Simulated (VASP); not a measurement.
# K in VASP: a series of runs, part 2 of 3

VASP 6.6.1. Earlier steps stand in the parts before.

## Step 3: Single point, LDA

File INCAR:

```
ALGO = Normal
DIPOL = 0.5 0.5 0.500
EDIFF = 1E-7
ENCUT = 520
GGA = CA
IDIPOL = 3
ISIF = 2
ISMEAR = -1
LASPH = True
LCHARG = True
LDIPOL = True
LELF = True
LREAL = False
LVACPOTAV = True
LVHAR = True
LWAVE = False
NBANDS = 10
NELM = 80
PREC = Accurate
SIGMA = 0.08
```

File KPOINTS:

```
k-points
0
Gamma
  8 8 1
```

File POSCAR:

```
K
1.0
    4.3720284699      0.0000000000      0.0000000000
   -1.4573428233      4.1219879715      0.0000000000
    0.0000000000      0.0000000000      7.0000000000
K
1
Direct
    0.0000000000      0.0000000000      0.5000000000
```

Potentials or basis: VASP PAW LDA potentials, release 64 (K_sv).

Launch:

```sh
$ cat potpaw_LDA.64/K_sv/POTCAR > POTCAR
$ mpirun -np 1 vasp_std > vasp.out
```

OUTCAR:

```text
EDIFF = 1E-7
   ENCUT = 520
   GGA = CA
   ISIF = 2
   ISMEAR = -1
   LASPH = True
   LREAL = False
   NELM = 80
   PREC = Accurate

 ion  position               nearest neighbor table
   1  0.000  0.000  0.500-

  LATTYP: Found a base centered orthorhombic cell.
 ALAT       =     5.0483836280
 B/A-ratio  =     1.4142135624
 C/A-ratio  =     1.3865824224

  Lattice vectors:

 A1 = (   4.3720284699,   0.0000000000,   0.0000000000)
 A2 = (  -1.4573428233,   4.1219879715,   0.0000000000)
 A3 = (   0.0000000000,   0.0000000000,   7.0000000000)

Analysis of symmetry for initial positions (statically):
=====================================================================
 Subroutine PRICEL returns:
 Original cell was already a primitive cell.

 Routine SETGRP: Setting up the symmetry group for a
 base centered orthorhombic supercell.

 Subroutine GETGRP returns: Found  8 space group operations
 (whereof  8 operations were pure point group operations)
 out of a pool of  8 trial point group operations.

The static configuration has the point symmetry D_2h.

Analysis of symmetry for dynamics (positions and initial velocities):
=====================================================================
 Subroutine PRICEL returns:
 Original cell was already a primitive cell.

 Routine SETGRP: Setting up the symmetry group for a
 base centered orthorhombic supercell.

 Subroutine GETGRP returns: Found  8 space group operations
 (whereof  8 operations were pure point group operations)
 out of a pool of  8 trial point group operations.

The dynamic configuration has the point symmetry D_2h.

 Subroutine INISYM returns: Found  8 space group operations
 (whereof  8 operations are pure point group operations),
 and found     1 'primitive' translations

----------------------------------------------------------------------------------------

                                     Primitive cell

  volume of cell :     126.1501

  direct lattice vectors                    reciprocal lattice vectors
     4.372028470  0.000000000  0.000000000     0.228726781  0.080867129  0.000000000
    -1.457342823  4.121987972  0.000000000     0.000000000  0.242601387  0.000000000
     0.000000000  0.000000000  7.000000000     0.000000000  0.000000000  0.142857143

  length of vectors
     4.372028470  4.372028470  7.000000000     0.242601387  0.242601387  0.142857143

  position of ions in fractional coordinates (direct lattice)
     0.000000000  0.000000000  0.500000000

  ion indices of the primitive-cell ions
   primitive index   ion index
                 1           1

----------------------------------------------------------------------------------------

 KPOINTS: k-points

Automatic generation of k-mesh.
 Grid dimensions read from file:
 generate k-points for:    8    8    1

 Generating k-lattice:

  Cartesian coordinates                     Fractional coordinates (reciprocal lattice)
     0.028590848  0.010108391  0.000000000     0.125000000  0.000000000  0.000000000
     0.000000000  0.030325173  0.000000000     0.000000000  0.125000000  0.000000000
     0.000000000  0.000000000  0.142857143     0.000000000  0.000000000  1.000000000

  Length of vectors
     0.030325173  0.030325173  0.142857143

  Shift w.r.t. Gamma in fractional coordinates (k-lattice)
     0.000000000  0.000000000  0.000000000

 Subroutine IBZKPT returns following result:
 ===========================================

 Found     21 irreducible k-points:

 Following reciprocal coordinates:
            Coordinates               Weight
  0.000000  0.000000  0.000000      1.000000
  0.125000  0.000000  0.000000      4.000000
  0.250000  0.000000  0.000000      4.000000
  0.375000  0.000000  0.000000      4.000000
  0.500000  0.000000  0.000000      2.000000
  0.125000  0.125000  0.000000      2.000000
[... 13 lines left out ...]
 -0.375000  0.375000  0.000000      2.000000
  0.500000  0.500000  0.000000      1.000000
   k-points           NKPTS =     21   k-points in BZ     NKDIM =     21   number of bands    NBANDS=     10
   number of dos      NEDOS =    301   number of ions     NIONS =      1
   total plane-waves  NPLWV =  69984
   dimension x,y,z NGX =    36 NGY =   36 NGZ =   54
   dimension x,y,z NGXF=    72 NGYF=   72 NGZF=  108
   ions per type =               1
   NGX,Y,Z   is equivalent  to a cutoff of  13.69, 13.69, 12.82 a.u.
   NGXF,Y,Z  is equivalent  to a cutoff of  27.38, 27.38, 25.65 a.u.
 SYSTEM =  unknown system
   PREC   = accura    normal or accurate (medium, high low for compatibility)
   ISTART =      0    job   : 0-new  1-cont  2-samecut
   ICHARG =      2    charge: 1-file 2-atom 10-const
   ISPIN  =      1    spin polarized calculation?
   LNONCOLLINEAR =      F non collinear calculations
   LSORBIT =      F    spin-orbit coupling
   LASPH  =      T    aspherical Exc in radial PAW
   ENCUT  =  520.0 eV  38.22 Ry    6.18 a.u.   8.13  8.13 13.02*2*pi/ulx,y,z
   NELM   =     80;   NELMIN=  2; NELMDL= -5     # of ELM steps
   EDIFF  = 0.1E-06   stopping-criterion for ELM
   LREAL  =      F    real-space projection
   EDIFFG = 0.1E-05   stopping-criterion for IOM
   NSW    =      0    number of steps for IOM
   IBRION =     -1    ionic relax: 0-MD 1-quasi-New 2-CG
   NFREE  =      0    steps in history (QN), initial steepest desc. (CG)
   ISIF   =      2    stress and relaxation
   ISYM   =      2    0-nonsym 1-usesym 2-fastsym
   POTIM  = 0.5000    time-step for ionic-motion
   TEBEG  =    0.0;   TEEND  =   0.0 temperature during run
   PSTRESS=    0.0 pullay stress
   NELECT =       9.0000    total number of electrons
   NUPDOWN=      -1.0000    fix difference up-down
   EMIN   =  10.00;   EMAX   =-10.00  energy-range for DOS
   EFERMI =   0.00;   METHOD = LEGACY
   ISMEAR =    -1;   SIGMA  =   0.08  broadening in eV -4-tet -1-fermi 0-gaus
   EFERMI_NEDOS =   21; number of points for ismear=-14 and -15
   IALGO  =     38    algorithm
   IMIX   =      4    mixing-type and parameters
     AMIX     =   0.40;   BMIX     =  1.00
     AMIX_MAG =   1.60;   BMIX_MAG =  1.00
  volume/ion in A,a.u.               =     126.15       851.30
  Fermi-wavevector in a.u.,A,eV,Ry     =   0.678984  1.283094  6.272554  0.461020
  Thomas-Fermi vector in A             =   1.757049
   LORBIT       =      0    0 simple, 1 ext, 2 COOP (PROOUT), +10 PAW based schemes
   GGA     = CA    functional components
   LHFCALC =     F    Hartree Fock is set to
   AEXX    =    0.0000 exact exchange contribution
   IVDW    =     0    specifies the selected vdW correction
   LEPSILON=     F    determine dielectric tensor
   LRPA    =     F    only Hartree local field effects (RPA)
 non-spin polarized calculation
  energy-cutoff  :      520.00
  volume of cell :      126.15
 maximum number of plane-waves:      3426
 NGX is ok and might be reduce to    36
   NGX = 17   NGY = 17   NGZ = 27

 number of electron       9.0000001 magnetization

 dipolmoment           0.000000      0.000000     -0.000000 electrons x Angstroem

 Free energy of the ion-electron system (eV)
  ---------------------------------------------------
  ext. energy  EPLUGINS =         0.00000000
  ---------------------------------------------------
  free energy    TOTEN  =        -1.03943697 eV

  energy without entropy =       -1.02068057  energy(sigma->0) =       -1.03005877

 E-fermi :  -1.3763     XC(G=0):  -4.4809

 val. band max:       -1.4165640003   @ k =  -0.3750   0.2500   0.0000
 cond. band min:      -1.1903054019   @ k =   0.2500   0.2500   0.0000
 fundamental gap:      0.2262585984
 Fermi energy:        -1.3763170218

 k-point     1 :       0.0000    0.0000    0.0000
  band No.  band energies     occupation
      1     -33.4090      2.00000
      2     -17.1196      2.00000
      3     -17.0778      2.00000
      4     -17.0739      2.00000
      5      -2.7895      2.00000
      6       0.4849      0.00000
      7       0.5817      0.00000
      8       2.1568      0.00000
      9       3.6522      0.00000
     10       3.9604      0.00000
[... 248 lines left out ...]
 k-point    21 :       0.5000    0.5000    0.0000
  band No.  band energies     occupation
      1     -33.4018      2.00000
      2     -17.1672      2.00000
      3     -17.1166      2.00000
      4     -17.1049      2.00000
      5      -0.0527      0.00000
      6       0.2771      0.00000
      7       1.5760      0.00000
      8       1.8048      0.00000
      9       3.0351      0.00000
     10       3.3379      0.00000

------------------------ aborting loop because EDIFF is reached ----------------------------------------

  FORCE on cell =-STRESS in cart. coord.  units (eV):
  Direction    XX          YY          ZZ          XY          YZ          ZX
  --------------------------------------------------------------------------------------
  -------------------------------------------------------------------------------------
  Total       -0.0727023     -0.1721652     -0.8434699     -0.1406618      0.0000000      0.0000000
  in kB       -0.9233597     -2.1865943    -10.7125394     -1.7864834      0.0000000      0.0000000
  external PRESSURE =      -4.6074978 kB  Pullay stress =       0.0000000 kB

 VOLUME and BASIS-vectors are now :
 -----------------------------------------------------------------------------
  energy-cutoff  :      520.00
  volume of cell :      126.15
      direct lattice vectors                 reciprocal lattice vectors
     4.372028470  0.000000000  0.000000000     0.228726781  0.080867129  0.000000000
    -1.457342823  4.121987972  0.000000000     0.000000000  0.242601387  0.000000000
     0.000000000  0.000000000  7.000000000     0.000000000  0.000000000  0.142857143

 POSITION                                       TOTAL-FORCE (eV/Angst)
 -----------------------------------------------------------------------------------
      0.00000      0.00000      3.50000        -0.000000      0.000000      0.000000
 -----------------------------------------------------------------------------------
    total drift:                                0.000000      0.000000      0.000000

  FREE ENERGIE OF THE ION-ELECTRON SYSTEM (eV)
  ---------------------------------------------------
  free  energy   TOTEN  =        -1.0394369724 eV

  energy  without entropy=       -1.0206805728  energy(sigma->0) =       -1.03005877
```

OSZICAR:

```text
N       E                     dE             d eps       ncg     rms          rms(c)
DAV:   1     0.516513373925E+02    0.51651E+02   -0.36128E+03   420   0.614E+02
DAV:   2     0.250477557816E+01   -0.49147E+02   -0.48725E+02   450   0.194E+02
DAV:   3    -0.950684292028E+00   -0.34555E+01   -0.34479E+01   806   0.382E+01
DAV:   4    -0.103631099881E+01   -0.85627E-01   -0.85591E-01   518   0.454E+00
DAV:   5    -0.103766937383E+01   -0.13584E-02   -0.13581E-02   704   0.492E-01    0.145E+00
DAV:   6    -0.103824425564E+01   -0.57488E-03   -0.10855E-03   574   0.221E-01    0.908E-01
DAV:   7    -0.103927800577E+01   -0.10338E-02   -0.27193E-03   532   0.302E-01    0.561E-02
DAV:   8    -0.103939610644E+01   -0.11810E-03   -0.23408E-04   602   0.134E-01    0.273E-02
DAV:   9    -0.103943516139E+01   -0.39055E-04   -0.46163E-05   504   0.305E-02    0.121E-02
DAV:  10    -0.103943618911E+01   -0.10277E-05   -0.51471E-06   648   0.155E-02    0.299E-03
DAV:  11    -0.103943688438E+01   -0.69527E-06   -0.80276E-07   490   0.269E-03    0.836E-04
DAV:  12    -0.103943697239E+01   -0.88010E-07   -0.14811E-07   556   0.191E-03
   1 F= -.10394370E+01 E0= -.10300588E+01  d E =-.187564E-01
```

stdout:

```text
POSCAR found type information on POSCAR K
 POSCAR found :  1 types and       1 ions
 scaLAPACK will be used
 LDA part: xc-table for (Slater(with rela. corr.)+CA(PZ))
 , standard interpolation
[... 63 lines left out ...]
|           W    W  A    A  R    R  N    N  II  N    N   GGGG   !!!           |
|                                                                             |
|     Did not find any points to average over, which means that no vacuum     |
|     field-free region was found. Please increase the size of  your cell     |
|     in the dimension of the dipole correction to obtain accurate            |
|     workfunction values.                                                    |
|                                                                             |
 -----------------------------------------------------------------------------
```

It took 42 s on 1 thread of Intel Xeon 8259CL, shared host; peak memory 0.2 GiB.

Results:

| Item | Value |
| --- | --- |
| Free energy | -1.0394 eV |
| Band gap on the k mesh | zero (an odd number of electrons rules out a gap without spin polarisation) |

## Step 4: Single point, LDA

This run uses another cell than the first one.

File INCAR:

```
SYSTEM = K
PREC = Accurate
ENCUT = 520
EDIFF = 1E-6
ISMEAR = -1
SIGMA = 0.08
LREAL = .FALSE.
LASPH = .TRUE.
NELM = 100
ALGO = Normal
ISIF = 2
LWAVE = .FALSE.
LCHARG = .FALSE.
LDIPOL = .TRUE.
IDIPOL = 3
DIPOL = 0.5 0.5 0.500
GGA = CA
NBANDS = 10
```

File KPOINTS:

```
Automatic mesh
0
G
  8 8 1
  0 0 0
```

POSCAR, as its differences from that of step 3:

```diff
@@ -4,3 +4,3 @@
    -1.4573428233      4.1219879715      0.0000000000
-    0.0000000000      0.0000000000      7.0000000000
+    0.0000000000      0.0000000000     20.0000000000
 K
```

Potentials or basis: VASP PAW LDA potentials, release 64 (K_sv).

Launch:

```sh
$ cat potpaw_LDA.64/K_sv/POTCAR > POTCAR
$ mpirun -np 1 vasp_std > vasp.out
```

OUTCAR:

```text
SYSTEM = K
   PREC = Accurate
   ENCUT = 520
   EDIFF = 1E-6
   ISMEAR = -1
   LREAL = .FALSE.
   LASPH = .TRUE.
   NELM = 100
   ISIF = 2
   GGA = CA

 ion  position               nearest neighbor table
   1  0.000  0.000  0.500-

  LATTYP: Found a base centered orthorhombic cell.
 ALAT       =     5.0483836280
 B/A-ratio  =     1.4142135624
 C/A-ratio  =     3.9616640639

  Lattice vectors:

 A1 = (   4.3720284699,   0.0000000000,   0.0000000000)
 A2 = (  -1.4573428233,   4.1219879715,   0.0000000000)
 A3 = (   0.0000000000,   0.0000000000,  20.0000000000)

Analysis of symmetry for initial positions (statically):
=====================================================================
 Subroutine PRICEL returns:
 Original cell was already a primitive cell.

 Routine SETGRP: Setting up the symmetry group for a
 base centered orthorhombic supercell.

 Subroutine GETGRP returns: Found  8 space group operations
 (whereof  8 operations were pure point group operations)
 out of a pool of  8 trial point group operations.

The static configuration has the point symmetry D_2h.

[... 165 lines left out ...]
      1     -34.1678      2.00000
      2     -17.9039      2.00000
      3     -17.8300      2.00000
      4     -17.8258      2.00000
      5      -3.5037      2.00000
      6      -1.3903      0.00037
      7      -0.2256      0.00000
      8       0.6854      0.00000
      9       0.8077      0.00000
     10       1.3691      0.00000
[... 248 lines left out ...]
 k-point    21 :       0.5000    0.5000    0.0000
  band No.  band energies     occupation
      1     -34.1606      2.00000
      2     -17.9198      2.00000
      3     -17.8888      2.00000
      4     -17.8691      2.00000
      5      -0.7950      0.00000
      6      -0.4348      0.00000
      7       0.3599      0.00000
      8       1.2388      0.00000
      9       1.5722      0.00000
     10       2.0521      0.00000

------------------------ aborting loop because EDIFF is reached ----------------------------------------

 vacuum level on the upper side and lower side of the slab       (xc-potential included)        -0.116        -0.116

  FORCE on cell =-STRESS in cart. coord.  units (eV):
  Direction    XX          YY          ZZ          XY          YZ          ZX
  --------------------------------------------------------------------------------------
  -------------------------------------------------------------------------------------
  Total       -0.1181007     -0.2205863     -0.0055780     -0.1449365      0.0000000      0.0000000
  in kB       -0.5249807     -0.9805491     -0.0247952     -0.6442710      0.0000000      0.0000000
  external PRESSURE =      -0.5101083 kB  Pullay stress =       0.0000000 kB

 VOLUME and BASIS-vectors are now :
 -----------------------------------------------------------------------------
  energy-cutoff  :      520.00
  volume of cell :      360.43
      direct lattice vectors                 reciprocal lattice vectors
     4.372028470  0.000000000  0.000000000     0.228726781  0.080867129  0.000000000
    -1.457342823  4.121987972  0.000000000     0.000000000  0.242601387  0.000000000
     0.000000000  0.000000000 20.000000000     0.000000000  0.000000000  0.050000000

 POSITION                                       TOTAL-FORCE (eV/Angst)
 -----------------------------------------------------------------------------------
      0.00000      0.00000     10.00000        -0.000000      0.000000      0.000000
 -----------------------------------------------------------------------------------
    total drift:                                0.000000     -0.000000     -0.000000

  FREE ENERGIE OF THE ION-ELECTRON SYSTEM (eV)
  ---------------------------------------------------
  free  energy   TOTEN  =        -0.8766054161 eV

  energy  without entropy=       -0.8578187869  energy(sigma->0) =       -0.86721210

 vacuum level on the upper side and lower side of the slab         0.467         0.467
```

Run time: 3.3 min. Hardware: 1 thread of Intel Xeon 8259CL, shared host; peak memory 0.37 GiB.

Results:

| Item | Value |
| --- | --- |
| Free energy | -0.8766 eV |
| Band gap on the k mesh | zero (an odd number of electrons rules out a gap without spin polarisation) |

## Step 5: Single point, LDA

This run uses another cell than the first one.

File INCAR:

```
PREC = Accurate ; ENCUT = 520
EDIFF = 1E-6 ; ISMEAR = -1
SIGMA = 0.08 ; LREAL = False
LASPH = True ; NELM = 100
ALGO = Normal ; ISIF = 2
LWAVE = False ; LCHARG = False
LDIPOL = True ; IDIPOL = 3
DIPOL = 0.5 0.5 0.500 ; GGA = CA
NBANDS = 10
```

File KPOINTS:

```
Automatic mesh
0
Gamma
  8 8 1
```

POSCAR is that of step 4.

Launch:

```sh
$ cat potpaw_LDA.64/K_sv/POTCAR > POTCAR
$ mpirun -np 1 vasp_std > vasp.out
```

It took 3.5 min on 1 thread of Intel Xeon 8259CL, shared host; peak memory 0.37 GiB.

Results (log left out):

```yaml
Free_energy: -0.8766 eV
Band_gap_on_the_k_mesh: zero (an odd number of electrons rules out a gap without spin polarisation)
```

Levels at points of the mesh, in eV from the Fermi level:
```tsv
k point	band 3	band 4	band 5	band 6	band 7	band 8
(0.00, 0.00, 0.00)	-15.75	-15.75	-1.43	0.69	1.85	2.76
(0.50, 0.00, 0.00)	-15.82	-15.75	0.80	0.95	2.05	2.87
(0.50, 0.50, 0.00)	-15.81	-15.79	1.28	1.64	2.44	3.32
```

(Continued in part 3 of 3.)
